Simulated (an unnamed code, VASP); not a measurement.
## One calculation of Ir, two programs

INCAR

```
SYSTEM = Ir
ALGO = Normal
EDIFF = 1E-6
ENCUT = 500
GGA = CA
GGA_COMPAT = .FALSE.
ISIF = 2
ISMEAR = 0
LASPH = .TRUE.
LCHARG = .FALSE.
LREAL = .FALSE.
LWAVE = .FALSE.
NBANDS = 14
NELM = 120
PREC = Accurate
SIGMA = 0.15
```

The input KPOINTS:

```
k-points
0
G
  22 22 22
  0 0 0
```

POSCAR

```
Ir
1.0
    0.0000000000      2.0581776817      1.7636524555
    2.0581776817      0.0000000000      1.7636524555
    2.0581776817      2.0581776817      0.0000000000
Ir
1
Direct
    0.0000000000      0.0000000000      0.0000000000
```

Input for the unnamed code:

```yaml
crystal:
  lattice:
    - [0.0, 2.0581776817, 1.7636524555]
    - [2.0581776817, 0.0, 1.7636524555]
    - [2.0581776817, 2.0581776817, 0.0]
  atoms:
    - { symbol: Ir, position: [0.0, 0.0, 0.0] }
basis:
  ecutwfc: 420
kpoints:
  mp_grid: { grid: [22, 22, 22] }
hamiltonian:
  xc: lda
  pseudopotentials: { kind: paw, paw: { folder: soft_1 } }
scf:
  occupations: { method: gaussian, width: 0.15 }
output:
  forces: true
  stress: true
  eigenvalues: true
```

Alike in both runs: task single point; functional LDA; k mesh 22 × 22 × 22; occupations gaussian, width 0.15 eV; no spin polarisation.

|  | VASP | unnamed code |
| --- | --- | --- |
| version | VASP 6.6.1 | unnamed code |
| potentials or method | VASP PAW LDA potentials, release 64 (Ir_sv_GW), cutoff 500 eV | scalar-relativistic, plane waves, PAW |
| valence electrons in the cell | 17 | 17 |

```tsv
	VASP	unnamed code	unnamed code less VASP
gap on the k mesh at the Fermi level (eV)	none	none	-
pressure (GPa)	-23.2	-21.4	+1.80
traceless stress, the component that is largest in VASP (GPa)	26.35	26.47	+0.125
```

LDA's correlation is that of Perdew and Zunger in VASP and of Perdew and Wang (1992) in the unnamed code. A gap of «none» marks a metal or a gap that the smearing closes.

Spin-orbit coupling is off throughout.

Run times:

|  | unnamed code | VASP |
| --- | --- | --- |
| wall time | 8.9 s | not given |
| run on | 1 thread | 1 core |
| processor | Intel Xeon Platinum 8223CL (Skylake/Cascade Lake) | Intel Xeon 6975P-C (Granite Rapids) |
| launch command | `dft run input.yaml --threads 1 --pin off --max-ram 2048MiB --backend cpu --events-out ev --progress --plain --runs-dir out` | `mpirun -np 1 vasp_std > vasp.out` |

Each run was timed once on a shared host, so it is rough. A run may also have computed things that aren't shown. The unnamed code was a development build. These times show the scale of the cost.
